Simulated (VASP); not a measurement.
# ReS (Fm-3m) in VASP: further runs

Runs on ReS. Level: PBE. Tasks: single point, relaxation of cell and atoms.

All numbers are computed with VASP 6.6.1; they aren't measurements. Logs are shortened: lines on timing, memory, paths and dates and some standing lists are left out, and cuts for length are marked.

## 1. The cell of the first run

The structure is cubic, space group Fm-3m (No. 225). The conventional cell has a = 5.082 Å, b = 5.082 Å, c = 5.082 Å, α = 90.00°, β = 90.00°, γ = 90.00°. Within 3.4 Å of Re (site symmetry m-3m) lie 6 S at 2.54 Å. S (site symmetry m-3m) has 6 Re at 2.54 Å within 3.4 Å.

## 2. Single point, PBE, collinear spin

Input file INCAR:

```
SYSTEM = ReS
ALGO = Normal ; EDIFF = 1E-6
ENCUT = 560 ; GGA = PE
GGA_COMPAT = .FALSE. ; ISIF = 2
ISMEAR = 0 ; ISPIN = 2
LASPH = .TRUE. ; LCHARG = .FALSE.
LMAXMIX = 4 ; LORBIT = 11
LREAL = .FALSE. ; LWAVE = .FALSE.
MAGMOM = 3.5 0 ; NBANDS = 22
NELM = 200 ; PREC = Accurate
SIGMA = 0.1
```

Input file KPOINTS:

```
k-points
0
G
  14 14 14
  0 0 0
```

Input file POSCAR:

```
ReS
1.0
    0.0000000000      2.5411641827      2.5411641827
    2.5411641827      0.0000000000      2.5411641827
    2.5411641827      2.5411641827      0.0000000000
Re S
1 1
Direct
    0.0000000000      0.0000000000      0.0000000000
    0.5000000000      0.5000000000      0.5000000000
```

Potentials or basis: VASP PAW PBE potentials, release 64 (Re_sv_GW, S).

Command:

```
$ cat potpaw_PBE.64/Re_sv_GW/POTCAR potpaw_PBE.64/S/POTCAR > POTCAR
$ mpirun -np 1 vasp_std > vasp.out
```

OUTCAR:

```text
SYSTEM = ReS
   EDIFF = 1E-6
   ENCUT = 560
   GGA = PE
   ISIF = 2
   ISMEAR = 0
   ISPIN = 2
   LASPH = .TRUE.
   LORBIT = 11
   LREAL = .FALSE.
   NELM = 200
   PREC = Accurate

 ion  position               nearest neighbor table
   1  0.000  0.000  0.000-   2 2.54   2 2.54   2 2.54   2 2.54   2 2.54   2 2.54
   2  0.500  0.500  0.500-   1 2.54   1 2.54   1 2.54   1 2.54   1 2.54   1 2.54

  LATTYP: Found a face centered cubic cell.
 ALAT       =     5.0823283654

  Lattice vectors:

 A1 = (   0.0000000000,   2.5411641827,   2.5411641827)
 A2 = (   2.5411641827,   0.0000000000,   2.5411641827)
 A3 = (   2.5411641827,   2.5411641827,   0.0000000000)

Analysis of symmetry for initial positions (statically):
=====================================================================
 Subroutine PRICEL returns:
 Original cell was already a primitive cell.

 Routine SETGRP: Setting up the symmetry group for a
 face centered cubic supercell.

 Subroutine GETGRP returns: Found 48 space group operations
 (whereof 48 operations were pure point group operations)
 out of a pool of 48 trial point group operations.

The static configuration has the point symmetry O_h .

Analysis of symmetry for dynamics (positions and initial velocities):
=====================================================================
 Subroutine PRICEL returns:
 Original cell was already a primitive cell.

 Routine SETGRP: Setting up the symmetry group for a
 face centered cubic supercell.

 Subroutine GETGRP returns: Found 48 space group operations
 (whereof 48 operations were pure point group operations)
 out of a pool of 48 trial point group operations.

The dynamic configuration has the point symmetry O_h .

Analysis of structural, dynamic, and magnetic symmetry:
=====================================================================
 Subroutine PRICEL returns:
 Original cell was already a primitive cell.

 Routine SETGRP: Setting up the symmetry group for a
 face centered cubic supercell.

 Subroutine GETGRP returns: Found 48 space group operations
 (whereof 48 operations were pure point group operations)
 out of a pool of 48 trial point group operations.

The overall configuration has the point symmetry O_h .

 Subroutine INISYM returns: Found 48 space group operations
 (whereof 48 operations are pure point group operations),
 and found     1 'primitive' translations

----------------------------------------------------------------------------------------

                                     Primitive cell

  volume of cell :      32.8192

  direct lattice vectors                    reciprocal lattice vectors
     0.000000000  2.541164183  2.541164183    -0.196760211  0.196760211  0.196760211
     2.541164183  0.000000000  2.541164183     0.196760211 -0.196760211  0.196760211
     2.541164183  2.541164183  0.000000000     0.196760211  0.196760211 -0.196760211

  length of vectors
     3.593748851  3.593748851  3.593748851     0.340798682  0.340798682  0.340798682

  position of ions in fractional coordinates (direct lattice)
     0.000000000  0.000000000  0.000000000
     0.500000000  0.500000000  0.500000000

  ion indices of the primitive-cell ions
   primitive index   ion index
                 1           1
                 2           2

----------------------------------------------------------------------------------------

 KPOINTS: k-points

Automatic generation of k-mesh.
 Grid dimensions read from file:
 generate k-points for:   14   14   14

 Generating k-lattice:

  Cartesian coordinates                     Fractional coordinates (reciprocal lattice)
    -0.014054301  0.014054301  0.014054301     0.071428571  0.000000000  0.000000000
     0.014054301 -0.014054301  0.014054301     0.000000000  0.071428571  0.000000000
     0.014054301  0.014054301 -0.014054301     0.000000000  0.000000000  0.071428571

  Length of vectors
     0.024342763  0.024342763  0.024342763

  Shift w.r.t. Gamma in fractional coordinates (k-lattice)
     0.000000000  0.000000000  0.000000000

[... 43 lines left out ...]
 maximum number of plane-waves:      1006
   NGX = 13   NGY = 13   NGZ = 13

 number of electron      21.0000002 magnetization       1.9046853

 Free energy of the ion-electron system (eV)
  ---------------------------------------------------
  ext. energy  EPLUGINS =         0.00000000
  ---------------------------------------------------
  free energy    TOTEN  =       -16.07035071 eV

  energy without entropy =      -16.06153658  energy(sigma->0) =      -16.06594364

 E-fermi :  10.2611     XC(G=0): -12.1275

 val. band max:       10.2480876787   @ k =   0.1429   0.0714   0.0000
 cond. band min:      10.2624192721   @ k =  -0.2857   0.2143   0.0000
 fundamental gap:      0.0143315935
 Fermi energy:        10.2611122259

 spin component 1

 k-point     1 :       0.0000    0.0000    0.0000
  band No.  band energies     occupation
      1     -70.3070      1.00000
      2     -32.2717      1.00000
      3     -32.2717      1.00000
      4     -32.2717      1.00000
      5      -6.0500      1.00000
      6       7.2564      1.00000
[... 14 lines left out ...]
     21      25.6532      0.00000
     22      27.0473      0.00000
[... 552 lines left out ...]
  band No.  band energies     occupation
      1     -70.3057      1.00000
      2     -32.3112      1.00000
      3     -32.2829      1.00000
      4     -32.2814      1.00000
      5      -5.1743      1.00000
      6       3.3336      1.00000
[... 14 lines left out ...]
     21      27.5185      0.00000
     22      29.3428      0.00000

 [... further k-points ...]

 spin component 2

 k-point     1 :       0.0000    0.0000    0.0000
  band No.  band energies     occupation
      1     -69.5331      1.00000
      2     -31.2494      1.00000
      3     -31.2494      1.00000
      4     -31.2494      1.00000
      5      -5.8984      1.00000
      6       7.3222      1.00000
[... 14 lines left out ...]
     21      26.5269      0.00000
     22      27.3500      0.00000
[... 552 lines left out ...]
  band No.  band energies     occupation
      1     -69.5318      1.00000
      2     -31.2898      1.00000
      3     -31.2607      1.00000
      4     -31.2592      1.00000
      5      -5.0538      1.00000
      6       3.6732      1.00000
[... 14 lines left out ...]
     21      28.0085      0.00000
     22      29.8754      0.00000

 [... further k-points ...]

------------------------ aborting loop because EDIFF is reached ----------------------------------------

  FORCE on cell =-STRESS in cart. coord.  units (eV):
  Direction    XX          YY          ZZ          XY          YZ          ZX
  --------------------------------------------------------------------------------------
  -------------------------------------------------------------------------------------
  Total       -2.1180975     -2.1180975     -2.1180975      0.0000000      0.0000000     -0.0000000
  in kB     -103.4018641   -103.4018641   -103.4018641      0.0000000      0.0000000     -0.0000000
  external PRESSURE =    -103.4018641 kB  Pullay stress =       0.0000000 kB

 VOLUME and BASIS-vectors are now :
 -----------------------------------------------------------------------------
  energy-cutoff  :      560.00
  volume of cell :       32.82
      direct lattice vectors                 reciprocal lattice vectors
     0.000000000  2.541164183  2.541164183    -0.196760211  0.196760211  0.196760211
     2.541164183  0.000000000  2.541164183     0.196760211 -0.196760211  0.196760211
     2.541164183  2.541164183  0.000000000     0.196760211  0.196760211 -0.196760211

 POSITION                                       TOTAL-FORCE (eV/Angst)
 -----------------------------------------------------------------------------------
      0.00000      0.00000      0.00000         0.000000      0.000000      0.000000
      2.54116      2.54116      2.54116        -0.000000     -0.000000      0.000000
 -----------------------------------------------------------------------------------
    total drift:                               -0.000000      0.000000      0.000000

  FREE ENERGIE OF THE ION-ELECTRON SYSTEM (eV)
  ---------------------------------------------------
  free  energy   TOTEN  =       -16.0703507067 eV

  energy  without entropy=      -16.0615365795  energy(sigma->0) =      -16.06594364

 total charge

# of ion       s       p       d       f       tot
--------------------------------------------------
    1        3.273   5.994   4.223   0.047  13.536
    2        1.307   2.318   0.000   0.000   3.626
--------------------------------------------------
tot          4.580   8.313   4.223   0.047  17.162

 magnetization (x)

# of ion       s       p       d       f       tot
--------------------------------------------------
    1        0.119   0.006   1.507   0.003   1.634
    2        0.005   0.007   0.000   0.000   0.012
--------------------------------------------------
tot          0.124   0.012   1.507   0.003   1.646
```

It took 74 s on 1 thread of Intel Xeon 6975P-C (Granite Rapids), shared host; peak memory 0.27 GiB.

What came out:

```
Free energy                                           : -16.0704 eV
Pressure                                              : -10.3 GPa
Net moment                                            : 1.90 μB per cell
Site moments                                          : Re +1.63; S +0.01 μB
Valence electrons inside the program's atomic spheres : Re 13.54; S 3.63
```

Levels at points of the mesh, in eV from the Fermi level:
Spin up:
| k point | band 8 | band 9 | band 10 | band 11 | band 12 | band 13 | band 14 | band 15 | band 16 | band 17 |
| --- | --- | --- | --- | --- | --- | --- | --- | --- | --- | --- |
| (0.00, 0.00, 0.00) | -3.00 | -2.93 | -2.93 | -2.93 | -2.45 | -2.45 | 1.37 | 8.83 | 12.10 | 12.10 |
| (0.50, 0.00, 0.00) | -6.34 | -0.86 | -0.86 | -0.39 | 2.30 | 4.25 | 4.25 | 5.73 | 5.73 | 9.16 |
| (0.50, 0.50, 0.00) | -4.42 | -4.42 | -1.52 | -0.25 | -0.25 | -0.10 | 1.51 | 9.83 | 10.21 | 13.22 |
Spin down:
| k point | band 7 | band 8 | band 9 | band 10 | band 11 | band 12 | band 13 | band 14 |
| --- | --- | --- | --- | --- | --- | --- | --- | --- |
| (0.00, 0.00, 0.00) | -2.94 | -2.94 | -1.77 | -1.77 | -1.77 | -1.64 | -1.64 | 1.91 |
| (0.50, 0.00, 0.00) | -5.95 | -5.95 | 0.52 | 0.52 | 0.91 | 2.59 | 4.87 | 4.87 |
| (0.50, 0.50, 0.00) | -4.30 | -4.30 | -3.54 | -0.67 | 0.72 | 1.25 | 1.25 | 2.32 |

Caveat: the cell stands under tension; spin-orbit coupling is left out, which moves the levels of the heavy elements.

## 3. Single point, PBE, collinear spin

Input file INCAR:

```
PREC = Accurate ; ENCUT = 560
EDIFF = 1E-6 ; ISMEAR = 0
SIGMA = 0.1 ; LREAL = False
LASPH = True ; NELM = 200
ALGO = Normal ; ISIF = 2
LWAVE = False ; LCHARG = True
ISPIN = 2 ; MAGMOM = 2 -2 0 0
LORBIT = 11 ; LMAXMIX = 4
GGA = PE ; LELF = True
LVHAR = True ; NBANDS = 33
GGA_COMPAT = False
```

Input file KPOINTS:

```
Automatic mesh
0
Gamma
  14 14 7
```

Input file POSCAR:

```
ReS
1.0
    0.0000000000      2.4617002155      2.4617002155
    2.4617002155      0.0000000000      2.4617002155
    4.9234004310      4.9234004310      0.0000000000
Re S
2 2
Direct
    0.0000000000      0.0000000000      0.0000000000
    0.0000000000      0.0000000000      0.5000000000
    0.5000000000      0.5000000000      0.2500000000
    0.5000000000      0.5000000000      0.7500000000
```

Potentials or basis: VASP PAW PBE potentials, release 64 (Re_sv_GW, S).

Command:

```
$ cat potpaw_PBE.64/Re_sv_GW/POTCAR potpaw_PBE.64/S/POTCAR > POTCAR
$ mpirun -np 1 vasp_std > vasp.out
```

Wall time 13 min (1 thread of Intel Xeon Platinum 8259CL at 2.50GHz (Skylake/Cascade Lake), shared host); peak memory 0.56 GiB.

The run converged. Its results:

```yaml
Free_energy: -32.2981 eV
Pressure: 0.3 GPa
Band_gap_on_the_k_mesh: zero (filled and empty bands overlap)
Net_moment: 0.00 μB per cell
Site_moments: Re +0.60, -0.60; S +0.00 μB
Valence_electrons_inside_the_program's_atomic_spheres: Re 13.59; S 3.66
```

Stress tensor (GPa, compression positive):
```
 0.25 -1.34  1.34
-1.34  0.25  1.34
 1.34  1.34  0.25
```

Levels at points of the mesh, in eV from the Fermi level:
Spin up:
| k point | band 19 | band 20 | band 21 | band 22 | band 23 | band 24 |
| --- | --- | --- | --- | --- | --- | --- |
| (0.00, 0.00, 0.00) | -2.83 | -2.42 | -2.42 | -0.23 | -0.23 | 0.30 |
| (0.50, 0.00, 0.00) | -0.34 | -0.28 | 0.17 | 0.42 | 0.62 | 0.69 |
Spin down:
```tsv
k point	band 18	band 19	band 20	band 21	band 22	band 23	band 24	band 25
(0.00, 0.00, 0.00)	-2.83	-2.83	-2.42	-2.42	-0.23	-0.23	0.30	2.37
(0.50, 0.00, 0.00)	-1.33	-0.34	-0.28	0.17	0.42	0.62	0.69	2.37
```

Caveat: spin-orbit coupling is left out, which moves the levels of the heavy elements.

## 4. Single point, PBE

This run uses another cell than the first one, of 17.60 Å³/atom.

Input file INCAR:

```
SYSTEM = ReS
PREC = Accurate
ENCUT = 600
EDIFF = 1E-6
ISMEAR = 0
SIGMA = 0.1
LREAL = .False.
LASPH = .True.
NELM = 120
ALGO = Normal
ISIF = 2
LWAVE = .False.
LCHARG = .True.
GGA = PE
LELF = .True.
LVHAR = .True.
NBANDS = 14
GGA_COMPAT = .False.
```

Input file KPOINTS:

```
Automatic mesh
0
Gamma
  14 14 14
  0 0 0
```

Input file POSCAR:

```
ReS
1.0
    0.0000000000      2.6013322969      2.6013322969
    2.6013322969      0.0000000000      2.6013322969
    2.6013322969      2.6013322969      0.0000000000
Re S
1 1
Direct
    0.0000000000      0.0000000000      0.0000000000
    0.5000000000      0.5000000000      0.5000000000
```

Potentials or basis: VASP PAW PBE potentials, release 64 (Re, S).

Command:

```
$ cat potpaw_PBE.64/Re/POTCAR potpaw_PBE.64/S/POTCAR > POTCAR
$ mpirun -np 1 vasp_std > vasp.out
```

Run time: 60 s. Hardware: 1 thread of Intel Xeon (Emerald Rapids), shared host; peak memory 0.22 GiB.

Results (log left out):

```yaml
Free_energy: -14.0920 eV
Pressure: -21.6 GPa
Band_gap_on_the_k_mesh: zero (an odd number of electrons rules out a gap without spin polarisation)
```

Levels at points of the mesh, in eV from the Fermi level:
```tsv
k point	band 2	band 3	band 4	band 5	band 6	band 7	band 8	band 9	band 10	band 11
(0.00, 0.00, 0.00)	-2.78	-2.78	-2.78	-2.07	-2.07	-2.07	-1.80	-1.80	1.16	9.31
(0.50, 0.00, 0.00)	-8.13	-5.67	-5.67	-0.19	-0.19	0.17	2.61	4.06	4.06	5.97
(0.50, 0.50, 0.00)	-6.26	-4.08	-4.08	-3.55	-0.96	0.27	0.39	0.39	1.50	9.62
```

Caveat: the cell stands under tension; spin-orbit coupling is left out, which moves the levels of the heavy elements; an odd number of electrons without spin polarisation forces a metal; a magnetic or distorted state may lie lower.

## 5. Relaxation of cell and atoms, PBE

This run uses another cell than the first one, of 14.94 Å³/atom.

Input file INCAR:

```
SYSTEM = ReS
PREC = Accurate
ENCUT = 600
EDIFF = 1E-7
ISMEAR = 0
SIGMA = 0.1
LREAL = .False.
LASPH = .True.
NELM = 120
ALGO = Normal
ISIF = 3
LWAVE = .False.
LCHARG = .False.
GGA = PE
IBRION = 2
NSW = 100
EDIFFG = -0.01
GGA_COMPAT = .False.
NELMIN = 4
```

KPOINTS is that of step 4.

Input file POSCAR:

```
ReS
1.0
    0.0000000000      2.4629411560      2.4629411560
    2.4629411560      0.0000000000      2.4629411560
    2.4629411560      2.4629411560      0.0000000000
Re S
1 1
Direct
    0.0000000000      0.0000000000      0.0000000000
    0.5000000000      0.5000000000      0.5000000000
```

Command:

```
$ cat potpaw_PBE.64/Re/POTCAR potpaw_PBE.64/S/POTCAR > POTCAR
$ mpirun -np 1 vasp_std > vasp.out
```

It took 85 s on 1 thread of Intel Xeon (Emerald Rapids), shared host; peak memory 0.2 GiB.

Results (log left out):

| Quantity | Value |
| --- | --- |
| Free energy | -14.5019 eV |
| Relaxed volume | 15.01 Å³/atom |
| Relaxed cell | a = 3.488 Å, b = 3.488 Å, c = 3.488 Å, α = 60.00°, β = 60.00°, γ = 60.00° |
| Space group after relaxing (to 0.1 Å) | Fm-3m (No. 225) |
| Energy gained by relaxing | 0.2 meV/atom |
| Ionic steps | 3 |
| Pressure after relaxing | 0.0 GPa |
| Band gap on the k mesh | zero (an odd number of electrons rules out a gap without spin polarisation) |

The path:
```tsv
step	energy change (eV)	largest force (eV/Å)	pressure (GPa)	volume (Å³)
1	0.0000	0.0000	0.89	29.88
2	0.0007	0.0000	-1.51	30.24
3	-0.0004	0.0000	0.01	30.01
```

Final structure:
```xyz
2
Lattice="0.0000 2.4665 2.4665 2.4665 0.0000 2.4665 2.4665 2.4665 0.0000" Properties=species:S:1:pos:R:3 pbc="T T T"
Re    0.0000    0.0000    0.0000
S     2.4665    2.4665    2.4665
```

Levels at points of the mesh, in eV from the Fermi level:
```tsv
k point	band 3	band 4	band 5	band 6	band 7	band 8	band 9	band 10
(0.00, 0.00, 0.00)	-3.03	-3.03	-2.81	-2.81	-2.81	-2.42	-2.42	2.41
(0.50, 0.00, 0.00)	-6.70	-6.70	-0.28	-0.28	0.26	2.42	5.22	5.22
(0.50, 0.50, 0.00)	-4.70	-4.57	-4.57	-1.33	0.39	0.49	0.49	2.47
```

Caveat: spin-orbit coupling is left out, which moves the levels of the heavy elements; an odd number of electrons without spin polarisation forces a metal; a magnetic or distorted state may lie lower.

## 6. Single point, PBE

This run uses another cell than the first one, of 14.32 Å³/atom.

Input file INCAR:

```
SYSTEM = ReS
PREC = Accurate
ENCUT = 600
EDIFF = 1E-6
ISMEAR = 0
SIGMA = 0.1
LREAL = .FALSE.
LASPH = .TRUE.
NELM = 120
ALGO = Normal
ISIF = 2
LWAVE = .FALSE.
LCHARG = .FALSE.
GGA = PE
NBANDS = 14
GGA_COMPAT = .FALSE.
```

Input file KPOINTS:

```
Automatic mesh
0
G
  14 14 14
  0 0 0
```

Input file POSCAR:

```
ReS
1.0
    0.0000000000      2.4284299190      2.4284299190
    2.4284299190      0.0000000000      2.4284299190
    2.4284299190      2.4284299190      0.0000000000
Re S
1 1
Direct
    0.0000000000      0.0000000000      0.0000000000
    0.5000000000      0.5000000000      0.5000000000
```

Potentials or basis: VASP PAW PBE potentials, release 64 (Re, S).

Command:

```
$ cat potpaw_PBE.64/Re/POTCAR potpaw_PBE.64/S/POTCAR > POTCAR
$ mpirun -np 1 vasp_std > vasp.out
```

It took 51 s on 1 thread of Intel Xeon (Emerald Rapids), shared host; peak memory 0.2 GiB.

The run converged. Its results:

```yaml
Free_energy: -14.4587 eV
Pressure: 10.5 GPa
Band_gap_on_the_k_mesh: zero (an odd number of electrons rules out a gap without spin polarisation)
```

Levels at points of the mesh, in eV from the Fermi level:
```csv
k point,band 4,band 5,band 6,band 7,band 8,band 9
"(0.00, 0.00, 0.00)",-3.09,-3.06,-3.06,-3.06,-2.62,-2.62
"(0.50, 0.00, 0.00)",-7.03,-0.31,-0.31,0.30,2.35,5.61
"(0.50, 0.50, 0.00)",-4.70,-4.70,-1.45,0.43,0.52,0.52
```

Caveat: the cell stands under pressure; spin-orbit coupling is left out, which moves the levels of the heavy elements; an odd number of electrons without spin polarisation forces a metal; a magnetic or distorted state may lie lower.

## 7. The runs side by side

```csv
task,potentials or basis,spin,cell,k mesh,cutoff (eV),gap on the mesh (eV),pressure (GPa),moment (μB)
single point,"VASP PAW PBE potentials, release 64 (Re_sv_GW, S)",collinear,"a = 3.594 Å, angles 60.0°, 2 atoms, atomic positions A",14 × 14 × 14,560,none,-10.3,1.90
single point,"VASP PAW PBE potentials, release 64 (Re_sv_GW, S)",collinear,"a = 3.481, b = 3.481, c = 6.963 Å, angles 60.0°, 4 atoms, atomic positions B",14 × 14 × 7,560,none,0.3,0.00
single point,"VASP PAW PBE potentials, release 64 (Re, S)",off,"a = 3.679 Å, angles 60.0°, 2 atoms, atomic positions A",14 × 14 × 14,600,none,-21.6,-
relaxation of cell and atoms,"VASP PAW PBE potentials, release 64 (Re, S)",off,"relaxed from a = 3.483 Å, angles 60.0°, 2 atoms, atomic positions A",14 × 14 × 14,600,none,0.0,-
single point,"VASP PAW PBE potentials, release 64 (Re, S)",off,"a = 3.434 Å, angles 60.0°, 2 atoms, atomic positions A",14 × 14 × 14,600,none,10.5,-
```

Alike in all rows: level PBE; smearing gaussian 0.1 eV.

Caveats: spin-orbit coupling is left out, which moves the levels of the heavy elements; an odd number of electrons without spin polarisation forces a metal (at least some runs); a magnetic or distorted state may lie lower (at least some runs); the cell stands under tension (at least some runs); the cell stands under pressure (at least some runs).

Absolute energies hang on the potentials; compare differences alone.

The gap in the log of VASP goes by the Fermi energy; the results here count the filled bands.